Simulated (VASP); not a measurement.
# LiSi12O24 (a cell with a defect) in VASP: single point with PBE

Aim: the single point of LiSi12O24 (a cell with a defect) with PBE.

All numbers are computed with VASP 6.6.1; they aren't measurements. Logs are shortened: lines on timing, memory, paths and dates and some standing lists are left out, and cuts for length are marked.

### 1 The cell of the first run

The cell holds a defect, 37 atoms: a = 7.323 Å, b = 7.323 Å, c = 9.859 Å, α = 70.33°, β = 70.33°, γ = 71.32°.

### 2 Single point, PBE

File INCAR:

```
SYSTEM = LiSi12O24
  PREC = Accurate
  ENCUT = 650
  EDIFF = 1E-6
  ISMEAR = -1
  SIGMA = 0.02
  LREAL = Auto
  LASPH = .True.
  NELM = 120
  ALGO = Normal
  ISIF = 2
  LWAVE = .False.
  LCHARG = .False.
  GGA = PE
  NBANDS = 122
  NELECT = 194.0
  GGA_COMPAT = .False.
```

File KPOINTS:

```
regular mesh
0
Gamma
  1 1 1
  0 0 0
```

File POSCAR:

```
LiSi12O24
1.0
   -2.4648500000      4.2692450000      5.4151000000
    4.9297000000      0.0000000000      5.4151000000
    4.9297000000      8.5384910000      0.0000000000
Si O Li
12 24 1
Direct
    0.1491495166      0.5687134961      0.9573288971
    0.4534964460      0.9270874768      0.0410040329
    0.0358262961      0.0208854913      0.2815074425
    0.1185157905      0.5780918437      0.4566412325
    0.4260525280      0.9737554165      0.5241766227
    0.0340260520      0.0052714679      0.7542005312
    0.6377429017      0.0458271155      0.2088213603
    0.9200179178      0.4340660327      0.2951479488
    0.5200872083      0.5268186660      0.5087690889
    0.6299675950      0.0869720737      0.6954641042
    0.9691592152      0.4124957865      0.7983754818
    0.5573684665      0.5107373856      0.0313705854
    0.3894756474      0.5121512847      0.9524204031
    0.2398834346      0.0373044290      0.1636564173
    1.0110347979      0.5206451341      0.1220408552
    0.6173899847      0.2815777168      0.1319918115
    0.9243203975      0.2119282405      0.3525505578
    0.6377469877      0.9683729362      0.0695909689
    0.3407786149      0.4598529524      0.4915777978
    0.1918943991      0.0900579194      0.5989882517
    0.9767146370      0.5328419733      0.6296740161
    0.6019206619      0.3444515196      0.6362662002
    0.9650737183      0.1954403996      0.8174938468
    0.5837210493      1.0101553334      0.5841373879
    0.8638421035      0.9967883558      0.2300695075
    0.6946710523      0.5492579611      0.3550485775
    0.4528577345      0.0154808004      0.3594358045
    0.0852753537      0.8116425240      0.4057319522
    0.4611866455      0.7229650784      0.5779570676
    0.0659899005      0.4909157891      0.3509721972
    0.8477684035      0.9665286547      0.7173713695
    0.7353370663      0.5210386239      0.8723515556
    0.4555187718      0.0083138444      0.8682071295
    0.1279455232      0.8110399065      0.8575132556
    0.4619435176      0.6919594574      0.1059027816
    0.1470865056      0.4385721156      0.8453896211
    0.6067555589      0.5669993118      0.7146124373
```

Potentials or basis: VASP PAW PBE potentials, release 64 (Si, O, Li_sv).

Run with:

```console
> cat potpaw_PBE.64/Si/POTCAR potpaw_PBE.64/O/POTCAR potpaw_PBE.64/Li_sv/POTCAR > POTCAR
> mpirun -np 1 vasp_gam > vasp.out
```

OUTCAR:

```text
SYSTEM = LiSi12O24
   PREC = Accurate
   ENCUT = 650
   EDIFF = 1E-6
   ISMEAR = -1
   LREAL = Auto
   LASPH = .True.
   NELM = 120
   ISIF = 2
   GGA = PE
   NELECT = 194.0

 ion  position               nearest neighbor table
   1  0.149  0.569  0.957-  15 1.59  13 1.66  36 1.69  34 1.70  11 3.01
   2  0.453  0.927  0.041-  33 1.60  18 1.60  35 1.61  14 1.77   7 2.92  12 2.92
   3  0.036  0.021  0.282-  14 1.57  25 1.58  17 1.63  28 1.63   8 2.91   4 3.09
   4  0.119  0.578  0.457-  28 1.57  30 1.59  21 1.66  19 1.67   9 3.04   8 3.07   3 3.09  11 3.10

   5  0.426  0.974  0.524-  27 1.50  24 1.59  20 1.69  29 1.69   7 2.92   6 3.00  10 3.03
   6  0.034  0.005  0.754-  34 1.55  23 1.58  20 1.64  31 1.65   5 3.00  11 3.02  10 3.04
   7  0.638  0.046  0.209-  16 1.61  27 1.64  25 1.65  18 1.65   5 2.92   2 2.92
   8  0.920  0.434  0.295-  17 1.53  30 1.57  15 1.59  26 1.60   3 2.91   9 3.00   4 3.07
   9  0.520  0.527  0.509-  22 1.61  19 1.62  26 1.62  29 1.67  37 2.45   8 3.00   4 3.04  10 3.12

  10  0.630  0.087  0.695-  24 1.56  31 1.60  22 1.74  33 1.79   5 3.03   6 3.04   9 3.12
  11  0.969  0.412  0.798-  23 1.55  21 1.59  36 1.60  32 1.67  37 2.82   1 3.01   6 3.02   4 3.10

  12  0.557  0.511  0.031-  35 1.58  16 1.64  13 1.66  32 1.66   2 2.92
  13  0.389  0.512  0.952-  12 1.66   1 1.66
  14  0.240  0.037  0.164-   3 1.57   2 1.77
  15  0.011  0.521  0.122-   1 1.59   8 1.59
  16  0.617  0.282  0.132-   7 1.61  12 1.64
  17  0.924  0.212  0.353-   8 1.53   3 1.63
  18  0.638  0.968  0.070-   2 1.60   7 1.65
  19  0.341  0.460  0.492-   9 1.62   4 1.67
  20  0.192  0.090  0.599-   6 1.64   5 1.69
  21  0.977  0.533  0.630-  11 1.59   4 1.66
  22  0.602  0.344  0.636-   9 1.61  10 1.74  37 2.04
  23  0.965  0.195  0.817-  11 1.55   6 1.58
  24  0.584  0.010  0.584-  10 1.56   5 1.59
  25  0.864  0.997  0.230-   3 1.58   7 1.65
  26  0.695  0.549  0.355-   8 1.60   9 1.62
  27  0.453  0.015  0.359-   5 1.50   7 1.64
  28  0.085  0.812  0.406-   4 1.57   3 1.63
  29  0.461  0.723  0.578-   9 1.67   5 1.69  37 1.85
  30  0.066  0.491  0.351-   8 1.57   4 1.59
  31  0.848  0.967  0.717-  10 1.60   6 1.65
  32  0.735  0.521  0.872-  12 1.66  11 1.67  37 1.96
  33  0.456  0.008  0.868-   2 1.60  10 1.79
  34  0.128  0.811  0.858-   6 1.55   1 1.70
  35  0.462  0.692  0.106-  12 1.58   2 1.61
  36  0.147  0.439  0.845-  11 1.60   1 1.69
  37  0.607  0.567  0.715-  29 1.85  32 1.96  22 2.04   9 2.45  11 2.82

  LATTYP: Found a base centered monoclinic cell.
 ALAT       =    11.8993768926
 B/A-ratio  =     0.7175577954
 C/A-ratio  =     0.8285644034
 COS(beta)  =    -0.4142821653

  Lattice vectors:

 A1 = (   2.4648500000,  -4.2692450000,  -5.4151000000)
 A2 = (  -4.9297000000,   0.0000000000,  -5.4151000000)
 A3 = (   4.9297000000,   8.5384910000,   0.0000000000)

Analysis of symmetry for initial positions (statically):
=====================================================================
 Subroutine PRICEL returns:
 Original cell was already a primitive cell.

 Routine SETGRP: Setting up the symmetry group for a
 base centered monoclinic supercell.

 Subroutine GETGRP returns: Found  1 space group operations
 (whereof  1 operations were pure point group operations)
 out of a pool of  4 trial point group operations.

The static configuration has the point symmetry C_1 .

Analysis of symmetry for dynamics (positions and initial velocities):
=====================================================================
 Subroutine PRICEL returns:
 Original cell was already a primitive cell.

 Routine SETGRP: Setting up the symmetry group for a
 base centered monoclinic supercell.

 Subroutine GETGRP returns: Found  1 space group operations
 (whereof  1 operations were pure point group operations)
 out of a pool of  4 trial point group operations.

The dynamic configuration has the point symmetry C_1 .

 Subroutine INISYM returns: Found  1 space group operations
 (whereof  1 operations are pure point group operations),
 and found     1 'primitive' translations

----------------------------------------------------------------------------------------

                                     Primitive cell

  volume of cell :     455.8669

  direct lattice vectors                    reciprocal lattice vectors
    -2.464850000  4.269245000  5.415100000    -0.101426053  0.058558358  0.092334401
     4.929700000  0.000000000  5.415100000     0.101426053 -0.058558358  0.092334396
     4.929700000  8.538491000  0.000000000     0.050713021  0.087837537 -0.046167195

  length of vectors
     7.322926082  7.322926334  9.859400116     0.149137410  0.149137407  0.111439012

  position of ions in fractional coordinates (direct lattice)
     0.149149517  0.568713496  0.957328897
     0.453496446  0.927087477  0.041004033
     0.035826296  0.020885491  0.281507443
     0.118515790  0.578091844  0.456641232
     0.426052528  0.973755416  0.524176623
     0.034026052  0.005271468  0.754200531
[... 29 lines left out ...]
     0.147086506  0.438572116  0.845389621
     0.606755559  0.566999312  0.714612437

  ion indices of the primitive-cell ions
   primitive index   ion index
                 1           1
                 2           2
                 3           3
                 4           4
                 5           5
                 6           6
[... 29 lines left out ...]
                36          36
                37          37

----------------------------------------------------------------------------------------

 KPOINTS: regular mesh

Automatic generation of k-mesh.
 Grid dimensions read from file:
 generate k-points for:    1    1    1

 Generating k-lattice:

  Cartesian coordinates                     Fractional coordinates (reciprocal lattice)
    -0.101426053  0.058558358  0.092334401     1.000000000  0.000000000  0.000000000
     0.101426053 -0.058558358  0.092334396     0.000000000  1.000000000  0.000000000
     0.050713021  0.087837537 -0.046167195     0.000000000  0.000000000  1.000000000

  Length of vectors
     0.149137410  0.149137407  0.111439012

  Shift w.r.t. Gamma in fractional coordinates (k-lattice)
     0.000000000  0.000000000  0.000000000

 Subroutine IBZKPT returns following result:
 ===========================================

 Found      1 irreducible k-points:

 Following reciprocal coordinates:
            Coordinates               Weight
  0.000000  0.000000  0.000000      1.000000
   k-points           NKPTS =      1   k-points in BZ     NKDIM =      1   number of bands    NBANDS=    122
   number of dos      NEDOS =    301   number of ions     NIONS =     37
   total plane-waves  NPLWV = 344064
   dimension x,y,z NGX =    64 NGY =   64 NGZ =   84
   dimension x,y,z NGXF=   128 NGYF=  128 NGZF=  168
   ions per type =              12  24   1
   NGX,Y,Z   is equivalent  to a cutoff of  14.53, 14.53, 14.16 a.u.
   NGXF,Y,Z  is equivalent  to a cutoff of  29.06, 29.06, 28.33 a.u.
 SYSTEM =  LiSi12O24
   PREC   = accura    normal or accurate (medium, high low for compatibility)
   ISTART =      0    job   : 0-new  1-cont  2-samecut
   ICHARG =      2    charge: 1-file 2-atom 10-const
   ISPIN  =      1    spin polarized calculation?
   LNONCOLLINEAR =      F non collinear calculations
   LSORBIT =      F    spin-orbit coupling
   LASPH  =      T    aspherical Exc in radial PAW
   ENCUT  =  650.0 eV  47.77 Ry    6.91 a.u.  15.22 15.22 20.50*2*pi/ulx,y,z
   NELM   =    120;   NELMIN=  2; NELMDL= -5     # of ELM steps
   EDIFF  = 0.1E-05   stopping-criterion for ELM
   LREAL  =      T    real-space projection
   EDIFFG = 0.1E-04   stopping-criterion for IOM
   NSW    =      0    number of steps for IOM
   IBRION =     -1    ionic relax: 0-MD 1-quasi-New 2-CG
   NFREE  =      0    steps in history (QN), initial steepest desc. (CG)
   ISIF   =      2    stress and relaxation
   ISYM   =      2    0-nonsym 1-usesym 2-fastsym
   POTIM  = 0.5000    time-step for ionic-motion
   TEBEG  =    0.0;   TEEND  =   0.0 temperature during run
   PSTRESS=    0.0 pullay stress
   NELECT =     194.0000    total number of electrons
   NUPDOWN=      -1.0000    fix difference up-down
   EMIN   =  10.00;   EMAX   =-10.00  energy-range for DOS
   EFERMI =   0.00;   METHOD = LEGACY
   ISMEAR =    -1;   SIGMA  =   0.02  broadening in eV -4-tet -1-fermi 0-gaus
   EFERMI_NEDOS =   21; number of points for ismear=-14 and -15
   IALGO  =     38    algorithm
   IMIX   =      4    mixing-type and parameters
     AMIX     =   0.40;   BMIX     =  1.00
     AMIX_MAG =   1.60;   BMIX_MAG =  1.00
  volume/ion in A,a.u.               =      12.32        83.14
  Fermi-wavevector in a.u.,A,eV,Ry     =   1.231391  2.326992 20.630845  1.516324
  Thomas-Fermi vector in A             =   2.366203
   LORBIT       =      0    0 simple, 1 ext, 2 COOP (PROOUT), +10 PAW based schemes
   GGA     = PE    functional components
   LHFCALC =     F    Hartree Fock is set to
   AEXX    =    0.0000 exact exchange contribution
   IVDW    =     0    specifies the selected vdW correction
   LEPSILON=     F    determine dielectric tensor
   LRPA    =     F    only Hartree local field effects (RPA)
 non-spin polarized calculation
  energy-cutoff  :      650.00
  volume of cell :      455.87
 maximum number of plane-waves:      8580
 NGX is ok and might be reduce to    64

 number of electron     193.9999995 magnetization

 Free energy of the ion-electron system (eV)
  ---------------------------------------------------
  ext. energy  EPLUGINS =         0.00000000
  ---------------------------------------------------
  free energy    TOTEN  =      -287.65996742 eV

  energy without entropy =     -287.65996742  energy(sigma->0) =     -287.65996742

 E-fermi :   2.0797     XC(G=0):  -9.2333

 val. band max:        1.5076132794   @ k =   0.0000   0.0000   0.0000
 cond. band min:       6.6542773134   @ k =   0.0000   0.0000   0.0000
 fundamental gap:      5.1466640340
 Fermi energy:         2.0797217719

 k-point     1 :       0.0000    0.0000    0.0000
  band No.  band energies     occupation
      1     -41.2986      2.00000
      2     -18.3607      2.00000
      3     -17.9578      2.00000
      4     -17.7601      2.00000
      5     -17.6510      2.00000
      6     -17.4464      2.00000
[... 101 lines left out ...]
    108      10.3099      0.00000
    109      10.4739      0.00000
 [bands above 109 left out]

------------------------ aborting loop because EDIFF is reached ----------------------------------------

  FORCE on cell =-STRESS in cart. coord.  units (eV):
  Direction    XX          YY          ZZ          XY          YZ          ZX
  --------------------------------------------------------------------------------------
  -------------------------------------------------------------------------------------
  Total       -1.9271668     20.6328009      5.4512106      4.1937938      2.8114866      8.3801119
  in kB       -6.7731674     72.5154741     19.1586746     14.7393924      9.8811733     29.4525106
  external PRESSURE =      28.3003271 kB  Pullay stress =       0.0000000 kB

 VOLUME and BASIS-vectors are now :
 -----------------------------------------------------------------------------
  energy-cutoff  :      650.00
  volume of cell :      455.87
      direct lattice vectors                 reciprocal lattice vectors
    -2.464850000  4.269245000  5.415100000    -0.101426053  0.058558358  0.092334401
     4.929700000  0.000000000  5.415100000     0.101426053 -0.058558358  0.092334396
     4.929700000  8.538491000  0.000000000     0.050713021  0.087837537 -0.046167195

 POSITION                                       TOTAL-FORCE (eV/Angst)
 -----------------------------------------------------------------------------------
      7.15530      8.81090      3.88730        -1.951096     -0.876986      2.547568
      3.65460      2.28620      7.47600         3.227987     -0.076743     -0.669611
      1.40240      2.55660      0.30710         0.053057      1.105669     -1.662560
      4.80880      4.40500      3.77220         0.209316      2.597572     -0.952893
      6.33420      6.29460      7.58010         3.120007      2.869497     -4.026352
      3.66010      6.58500      0.21280         0.109501     -2.205922      0.559691
[... 29 lines left out ...]
      5.96700      7.84630      3.17140         1.609245      1.463263      0.386920
      4.82240      8.69210      6.35600         0.285165      1.185743     -0.089574
 -----------------------------------------------------------------------------------
    total drift:                                0.001175      0.004098     -0.011030

  FREE ENERGIE OF THE ION-ELECTRON SYSTEM (eV)
  ---------------------------------------------------
  free  energy   TOTEN  =      -287.6599674153 eV

  energy  without entropy=     -287.6599674153  energy(sigma->0) =     -287.65996742
```

Run time: 3.8 min. Hardware: 1 thread of Intel Xeon 8481C, shared host; peak memory 0.67 GiB.

What came out:

```
Free energy   : -287.6600 eV
Largest force : 5.846 eV/Å
```

Forces in eV/Å, atoms in the order of the input:
```
Si  -1.951 -0.877  2.548
Si   3.228 -0.077 -0.670
Si   0.053  1.106 -1.663
Si   0.209  2.598 -0.953
Si   3.120  2.869 -4.026
Si   0.110 -2.206  0.560
Si  -0.477 -0.598  2.443
Si   1.862 -0.869  2.050
Si   0.271 -1.434 -0.410
Si   3.272  1.986 -0.032
Si   1.742 -0.799  0.946
Si  -3.154 -1.324 -2.767
O    0.719 -0.499 -1.077
O   -3.277 -1.388  2.482
O   -0.463 -2.319 -0.131
O    2.375 -0.624  1.416
O   -2.544  1.367 -2.364
O    0.243  1.608  0.161
O    0.360 -1.368  0.514
O   -2.664  0.508  0.280
O   -0.341 -2.069  0.414
O   -1.389  2.609 -1.557
O    0.031  1.334 -2.070
O   -0.934 -1.034  0.168
O   -0.425 -1.782 -2.572
O    1.137 -0.715  0.095
O   -2.919 -4.172  2.548
O    0.899  0.032  1.244
O   -0.448 -0.181 -0.389
O    0.213  2.177  1.333
O    0.400  0.188  0.581
O    0.884  1.293  0.900
O   -1.005 -1.421  2.167
O   -1.165  2.711 -2.436
O    0.132  0.723 -0.029
O    1.609  1.463  0.387
Li   0.285  1.186 -0.090
```

Caveat: the k points lie up to 0.94 Å⁻¹ apart, too coarse for converged energies, forces and pressures; the cell carries a net charge on a neutralising background, which shifts energy and pressure; the cell is charged against a uniform background, so pressure and absolute levels hang on convention; the atoms stand as in a frame of molecular dynamics.
